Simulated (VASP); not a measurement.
# NaTlS2 (P-4m2) in VASP: notebook

NaTlS2 is run at these levels: LDA, PBE; tasks: relaxation of cell and atoms, single point.

All numbers are computed with VASP 6.6.1; they aren't measurements. Logs are shortened: lines on timing, memory, paths and dates and some standing lists are left out, and cuts for length are marked.

## 1. The cell of the first run

The structure is tetragonal, space group P-4m2 (No. 115). The conventional cell has a = 4.163 Å, b = 4.163 Å, c = 6.672 Å, α = 90.00°, β = 90.00°, γ = 90.00°. Na (site symmetry -4m2) has 4 S at 2.76 Å within 3.6 Å. Within 3.4 Å of S (site symmetry 2mm) lie 2 Tl at 2.58 Å and 2 Na at 2.76 Å. Within 3.4 Å of Tl (site symmetry -4m2) lie 4 S at 2.58 Å.

## 2. Relaxation of cell and atoms, LDA

File INCAR:

```
SYSTEM = NaTlS2
PREC = Accurate
ENCUT = 600
EDIFF = 1E-6
ISMEAR = -1
SIGMA = 0.02
LREAL = .FALSE.
LASPH = .TRUE.
NELM = 80
ALGO = Normal
ISIF = 3
LWAVE = .FALSE.
LCHARG = .FALSE.
IBRION = 2
NSW = 80
EDIFFG = -0.005
```

File KPOINTS:

```
Automatic mesh
0
G
  6 6 4
  0 0 0
```

File POSCAR:

```
NaTlS2
1.0
    4.1628286536      0.0000000000      0.0000000000
    0.0000000000      4.1628286536      0.0000000000
    0.0000000000      0.0000000000      6.6717627341
Na S Tl
1 2 1
Direct
    0.0000000000      0.0000000000      0.0000000000
    0.0000000000      0.5000000000      0.2706010969
    0.5000000000      0.0000000000      0.7293989031
    0.5000000000      0.5000000000      0.5000000000
```

Potentials or basis: VASP PAW LDA potentials, release 64 (Na_pv, S, Tl_d).

Started as:

```
$ cat potpaw_LDA.64/Na_pv/POTCAR potpaw_LDA.64/S/POTCAR potpaw_LDA.64/Tl_d/POTCAR > POTCAR
$ mpirun -np 1 vasp_std > vasp.out
```

OUTCAR:

```text
SYSTEM = NaTlS2
   PREC = Accurate
   ENCUT = 600
   EDIFF = 1E-6
   ISMEAR = -1
   LREAL = .FALSE.
   LASPH = .TRUE.
   NELM = 80
   ISIF = 3
   IBRION = 2
   NSW = 80
   EDIFFG = -0.005

 ion  position               nearest neighbor table
   1  0.000  0.000  0.000-   2 2.76   3 2.76   2 2.76   3 2.76
   2  0.000  0.500  0.271-   4 2.58   4 2.58   1 2.76   1 2.76
   3  0.500  0.000  0.729-   4 2.58   4 2.58   1 2.76   1 2.76
   4  0.500  0.500  0.500-   2 2.58   3 2.58   3 2.58   2 2.58

  LATTYP: Found a simple tetragonal cell.
 ALAT       =     4.1628286536
 C/A-ratio  =     1.6026993396

  Lattice vectors:

 A1 = (   4.1628286536,   0.0000000000,   0.0000000000)
 A2 = (   0.0000000000,   4.1628286536,   0.0000000000)
 A3 = (   0.0000000000,   0.0000000000,   6.6717627341)

Analysis of symmetry for initial positions (statically):
=====================================================================
 Subroutine PRICEL returns:
 Original cell was already a primitive cell.

 Routine SETGRP: Setting up the symmetry group for a
 simple tetragonal supercell.

 Subroutine GETGRP returns: Found  8 space group operations
 (whereof  8 operations were pure point group operations)
 out of a pool of 16 trial point group operations.

The static configuration has the point symmetry D_2d.

Analysis of symmetry for dynamics (positions and initial velocities):
=====================================================================
 Subroutine PRICEL returns:
 Original cell was already a primitive cell.

 Routine SETGRP: Setting up the symmetry group for a
 simple tetragonal supercell.

 Subroutine GETGRP returns: Found  8 space group operations
 (whereof  8 operations were pure point group operations)
 out of a pool of 16 trial point group operations.

The dynamic configuration has the point symmetry D_2d.

 Subroutine INISYM returns: Found  8 space group operations
 (whereof  8 operations are pure point group operations),
 and found     1 'primitive' translations

----------------------------------------------------------------------------------------

                                     Primitive cell

  volume of cell :     115.6159

  direct lattice vectors                    reciprocal lattice vectors
     4.162828654  0.000000000  0.000000000     0.240221273  0.000000000  0.000000000
     0.000000000  4.162828654  0.000000000     0.000000000  0.240221273  0.000000000
     0.000000000  0.000000000  6.671762734     0.000000000  0.000000000  0.149885426

  length of vectors
     4.162828654  4.162828654  6.671762734     0.240221273  0.240221273  0.149885426

  position of ions in fractional coordinates (direct lattice)
     0.000000000  0.000000000  0.000000000
     0.000000000  0.500000000  0.270601097
     0.500000000  0.000000000  0.729398903
     0.500000000  0.500000000  0.500000000

  ion indices of the primitive-cell ions
   primitive index   ion index
                 1           1
                 2           2
                 3           3
                 4           4

----------------------------------------------------------------------------------------

 KPOINTS: Automatic mesh

Automatic generation of k-mesh.
 Grid dimensions read from file:
 generate k-points for:    6    6    4

 Generating k-lattice:

  Cartesian coordinates                     Fractional coordinates (reciprocal lattice)
     0.040036879  0.000000000  0.000000000     0.166666667  0.000000000  0.000000000
     0.000000000  0.040036879  0.000000000     0.000000000  0.166666667  0.000000000
     0.000000000  0.000000000  0.037471357     0.000000000  0.000000000  0.250000000

  Length of vectors
     0.040036879  0.040036879  0.037471357

  Shift w.r.t. Gamma in fractional coordinates (k-lattice)
     0.000000000  0.000000000  0.000000000

 Subroutine IBZKPT returns following result:
 ===========================================

 Found     30 irreducible k-points:

 Following reciprocal coordinates:
            Coordinates               Weight
  0.000000  0.000000  0.000000      1.000000
  0.166667  0.000000  0.000000      4.000000
  0.333333  0.000000  0.000000      4.000000
  0.500000  0.000000  0.000000      2.000000
  0.166667  0.166667  0.000000      4.000000
  0.333333  0.166667  0.000000      8.000000
[... 16 lines left out ...]
  0.333333  0.000000  0.500000      4.000000
  0.500000  0.000000  0.500000      2.000000
 [... further k-points ...]
   k-points           NKPTS =     30   k-points in BZ     NKDIM =     30   number of bands    NBANDS=     20
   number of dos      NEDOS =    301   number of ions     NIONS =      4
   total plane-waves  NPLWV =  69984
   dimension x,y,z NGX =    36 NGY =   36 NGZ =   54
   dimension x,y,z NGXF=    72 NGYF=   72 NGZF=  108
   ions per type =               1   2   1
   NGX,Y,Z   is equivalent  to a cutoff of  14.38, 14.38, 13.46 a.u.
   NGXF,Y,Z  is equivalent  to a cutoff of  28.75, 28.75, 26.91 a.u.
 SYSTEM =  NaTlS2
   PREC   = accura    normal or accurate (medium, high low for compatibility)
   ISTART =      0    job   : 0-new  1-cont  2-samecut
   ICHARG =      2    charge: 1-file 2-atom 10-const
   ISPIN  =      1    spin polarized calculation?
   LNONCOLLINEAR =      F non collinear calculations
   LSORBIT =      F    spin-orbit coupling
   LASPH  =      T    aspherical Exc in radial PAW
   ENCUT  =  600.0 eV  44.10 Ry    6.64 a.u.   8.31  8.31 13.33*2*pi/ulx,y,z
   NELM   =     80;   NELMIN=  2; NELMDL= -5     # of ELM steps
   EDIFF  = 0.1E-05   stopping-criterion for ELM
   LREAL  =      F    real-space projection
   EDIFFG = -.5E-02   stopping-criterion for IOM
   NSW    =     80    number of steps for IOM
   IBRION =      2    ionic relax: 0-MD 1-quasi-New 2-CG
   NFREE  =      1    steps in history (QN), initial steepest desc. (CG)
   ISIF   =      3    stress and relaxation
   ISYM   =      2    0-nonsym 1-usesym 2-fastsym
   POTIM  = 0.5000    time-step for ionic-motion
   TEBEG  =    0.0;   TEEND  =   0.0 temperature during run
   PSTRESS=    0.0 pullay stress
   NELECT =      32.0000    total number of electrons
   NUPDOWN=      -1.0000    fix difference up-down
   EMIN   =  10.00;   EMAX   =-10.00  energy-range for DOS
   EFERMI =   0.00;   METHOD = LEGACY
   ISMEAR =    -1;   SIGMA  =   0.02  broadening in eV -4-tet -1-fermi 0-gaus
   EFERMI_NEDOS =   21; number of points for ismear=-14 and -15
   IALGO  =     38    algorithm
   IMIX   =      4    mixing-type and parameters
     AMIX     =   0.40;   BMIX     =  1.00
     AMIX_MAG =   1.60;   BMIX_MAG =  1.00
  volume/ion in A,a.u.               =      28.90       195.05
  Fermi-wavevector in a.u.,A,eV,Ry     =   1.066888  2.016126 15.486839  1.138251
  Thomas-Fermi vector in A             =   2.202487
   LORBIT       =      0    0 simple, 1 ext, 2 COOP (PROOUT), +10 PAW based schemes
   GGA     = CA    functional components
   LHFCALC =     F    Hartree Fock is set to
   AEXX    =    0.0000 exact exchange contribution
   IVDW    =     0    specifies the selected vdW correction
   LEPSILON=     F    determine dielectric tensor
   LRPA    =     F    only Hartree local field effects (RPA)
 conjugate gradient relaxation of ions
 non-spin polarized calculation
  energy-cutoff  :      600.00
  volume of cell :      115.62
 maximum number of plane-waves:      3903
 NGX is ok and might be reduce to    36

--------------------------------------- Ionic step        1  -------------------------------------------

 number of electron      32.0000004 magnetization

 Free energy of the ion-electron system (eV)
  ---------------------------------------------------
  ext. energy  EPLUGINS =         0.00000000
  ---------------------------------------------------
  free energy    TOTEN  =       -15.76210899 eV

  energy without entropy =      -15.76210896  energy(sigma->0) =      -15.76210898

------------------------ aborting loop because EDIFF is reached ----------------------------------------

  FORCE on cell =-STRESS in cart. coord.  units (eV):
  Direction    XX          YY          ZZ          XY          YZ          ZX
  --------------------------------------------------------------------------------------
  -------------------------------------------------------------------------------------
  Total       -2.1964215     -2.1964215     -2.2588196      0.0000000      0.0000000      0.0000000
  in kB      -30.4374734    -30.4374734    -31.3021710      0.0000000      0.0000000      0.0000000
  external PRESSURE =     -30.7257060 kB  Pullay stress =       0.0000000 kB
[... 95 lines left out ...]
  FREE ENERGIE OF THE ION-ELECTRON SYSTEM (eV)
  ---------------------------------------------------
  free  energy   TOTEN  =       -15.8518169047 eV

  energy  without entropy=      -15.8518169044  energy(sigma->0) =      -15.85181690

[... ionic steps 4 to 8 ...]

--------------------------------------- Ionic step        9  -------------------------------------------

 number of electron      31.9999997 magnetization

------------------------ aborting loop because EDIFF is reached ----------------------------------------

  FORCE on cell =-STRESS in cart. coord.  units (eV):
  Direction    XX          YY          ZZ          XY          YZ          ZX
  --------------------------------------------------------------------------------------
  -------------------------------------------------------------------------------------
  Total       -0.0361649     -0.0361649     -0.0069521      0.0000000      0.0000000     -0.0000000
  in kB       -0.5456382     -0.5456382     -0.1048897      0.0000000      0.0000000     -0.0000000
  external PRESSURE =      -0.3987221 kB  Pullay stress =       0.0000000 kB
[... 61 lines left out ...]
  energy  without entropy=      -15.8572575467  energy(sigma->0) =      -15.85725755

--------------------------------------- Ionic step       11  -------------------------------------------

 number of electron      31.9999997 magnetization

 Free energy of the ion-electron system (eV)
  ---------------------------------------------------
  ext. energy  EPLUGINS =         0.00000000
  ---------------------------------------------------
  free energy    TOTEN  =       -15.85725626 eV

  energy without entropy =      -15.85725626  energy(sigma->0) =      -15.85725626

 E-fermi :   2.0489     XC(G=0):  -8.7567

 val. band max:        1.6641061069   @ k =   0.0000   0.0000   0.0000
 cond. band min:       2.3975332680   @ k =   0.0000   0.0000   0.0000
 fundamental gap:      0.7334271611
 Fermi energy:         2.0489017342

 k-point     1 :       0.0000    0.0000    0.0000
  band No.  band energies     occupation
      1     -20.4190      2.00000
      2     -20.4190      2.00000
      3     -20.3795      2.00000
      4     -10.5291      2.00000
      5     -10.3758      2.00000
      6      -9.0465      2.00000
[... 12 lines left out ...]
     19       6.9911      0.00000
[... 513 lines left out ...]
      4     -10.4153      2.00000
      5     -10.3285      2.00000
      6      -9.0347      2.00000
[... 12 lines left out ...]
     19       7.8411      0.00000
     20       8.0934      0.00000

 [... further k-points ...]

------------------------ aborting loop because EDIFF is reached ----------------------------------------

  FORCE on cell =-STRESS in cart. coord.  units (eV):
  Direction    XX          YY          ZZ          XY          YZ          ZX
  --------------------------------------------------------------------------------------
  -------------------------------------------------------------------------------------
  Total       -0.0165412     -0.0165412      0.0191263      0.0000000      0.0000000      0.0000000
  in kB       -0.2497576     -0.2497576      0.2887895      0.0000000      0.0000000      0.0000000
  external PRESSURE =      -0.0702419 kB  Pullay stress =       0.0000000 kB
[... 19 lines left out ...]
  FREE ENERGIE OF THE ION-ELECTRON SYSTEM (eV)
  ---------------------------------------------------
  free  energy   TOTEN  =       -15.8572562622 eV

  energy  without entropy=      -15.8572562619  energy(sigma->0) =      -15.85725626

 reached required accuracy - stopping structural energy minimisation
```

Run time: 5.2 min. Hardware: 1 thread of Intel Xeon Platinum 8124M at 3.00GHz (Skylake/Cascade Lake), shared host; peak memory 0.27 GiB.

What came out:

```yaml
Free_energy: -15.8573 eV
Relaxed_volume: 26.53 Å³/atom
Relaxed_cell: a = 4.032 Å, b = 4.032 Å, c = 6.525 Å, α = 90.00°, β = 90.00°, γ = 90.00°
Space_group_after_relaxing_to_0.1_Å: P-4m2 (No. 115)
Energy_gained_by_relaxing: 23.8 meV/atom
Ionic_steps: 11
Pressure_after_relaxing: 0.0 GPa
Largest_force_after_relaxing: 0.003 eV/Å
Band_gap_on_the_k_mesh: 0.73 eV
```

Forces on the atoms (eV/Å):
```
Na   0.000  0.000  0.000
S    0.000  0.000  0.003
S    0.000  0.000 -0.003
Tl   0.000  0.000  0.000
```

Step by step:
```tsv
step	energy change (eV)	largest force (eV/Å)	pressure (GPa)	volume (Å³)
1	0.0000	0.2542	-3.07	115.62
2	-0.0891	0.2128	0.24	106.59
3	-0.0897	0.1703	-0.12	107.27
4	-0.0897	0.1807	-0.02	107.11
5	-0.0927	0.1206	0.01	106.72
6	-0.0951	0.0157	0.05	106.04
7	-0.0951	0.0006	0.06	105.95
8	-0.0951	0.0040	0.06	105.98
9	-0.0951	0.0079	-0.04	106.19
10	-0.0951	0.0044	-0.03	106.14
11	-0.0951	0.0030	-0.01	106.11
```

Final structure:
```xyz
4
Lattice="4.0325 0.0000 0.0000 0.0000 4.0325 0.0000 0.0000 0.0000 6.5255" Properties=species:S:1:pos:R:3 pbc="T T T"
Na    0.0000    0.0000    0.0000
S     0.0000    2.0162    1.7533
S     2.0162    0.0000    4.7721
Tl    2.0162    2.0162    3.2627
```

Caveat: spin-orbit coupling is left out, which moves the levels of the heavy elements.

## 3. Single point, PBE

This run uses another cell than the first one, of 27.96 Å³/atom.

File INCAR:

```
PREC     = Accurate       # precision mode
ENCUT    = 500            # plane-wave cutoff, eV
EDIFF    = 1E-6           # SCF threshold, eV
ISMEAR   = 0              # smearing method
SIGMA    = 0.01           # smearing width, eV
LREAL    = F              # projectors in reciprocal space
LASPH    = T              # aspherical terms in the spheres
NELM     = 120            # most SCF steps
ALGO     = Normal         # electronic algorithm
ISIF     = 2              # what is computed and relaxed
LWAVE    = F              # write WAVECAR
LCHARG   = T              # write CHGCAR
GGA      = PE             # functional
LELF     = T              # ELF
LVHAR    = T            
NBANDS   = 24             # bands
GGA_COMPAT= F
```

File KPOINTS:

```
regular mesh
0
Gamma
  4 4 2
```

File POSCAR:

```
NaTlS2
1.0
    4.1044901769      0.0000000000      0.0000000000
    0.0000000000      4.1044901769      0.0000000000
    0.0000000000      0.0000000000      6.6389352700
Na S Tl
1 2 1
Direct
    0.0000000000      0.0000000000      0.0000000000
    0.0000000000      0.5000000000      0.2708669251
    0.5000000000      0.0000000000      0.7291330749
    0.5000000000      0.5000000000      0.5000000000
```

Potentials or basis: VASP PAW PBE potentials, release 64 (Na_pv, S, Tl_d).

Started as:

```
$ cat potpaw_PBE.64/Na_pv/POTCAR potpaw_PBE.64/S/POTCAR potpaw_PBE.64/Tl_d/POTCAR > POTCAR
$ mpirun -np 1 vasp_std > vasp.out
```

Wall time 24 s (1 thread of Intel Xeon (Emerald Rapids), shared host); peak memory 0.21 GiB.

Results (log left out):

| Item | Value |
| --- | --- |
| Free energy | -13.8787 eV |
| Pressure | 1.3 GPa |
| Largest force | 0.135 eV/Å |
| Band gap on the k mesh | 0.80 eV |

Forces in eV/Å, atoms in the order of the input:
```
Na   0.000  0.000  0.000
S    0.000  0.000 -0.135
S    0.000  0.000  0.135
Tl   0.000  0.000  0.000
```

Stress tensor (GPa, compression positive):
```
1.33 0.00 0.00
0.00 1.33 0.00
0.00 0.00 1.23
```

Levels at points of the mesh, in eV from the valence-band top:
```
           k point  band 14  band 15  band 16  band 17  band 18  band 19
(0.00, 0.00, 0.00)    -0.42     0.00     0.00     0.80     3.61     5.46
(0.50, 0.00, 0.00)    -1.26    -0.92    -0.06     2.18     5.86     5.93
(0.50, 0.50, 0.00)    -1.66    -1.52    -0.89     2.42     4.06     4.06
(0.00, 0.00, 0.50)    -1.27    -0.11    -0.11     1.89     3.61     5.98
(0.50, 0.00, 0.50)    -0.90    -0.69    -0.06     1.50     5.08     6.29
(0.50, 0.50, 0.50)    -1.74    -1.23    -1.23     3.10     4.99     4.99
```

Caveat: the k points lie up to 0.47 Å⁻¹ apart; spin-orbit coupling is left out, which moves the levels of the heavy elements.
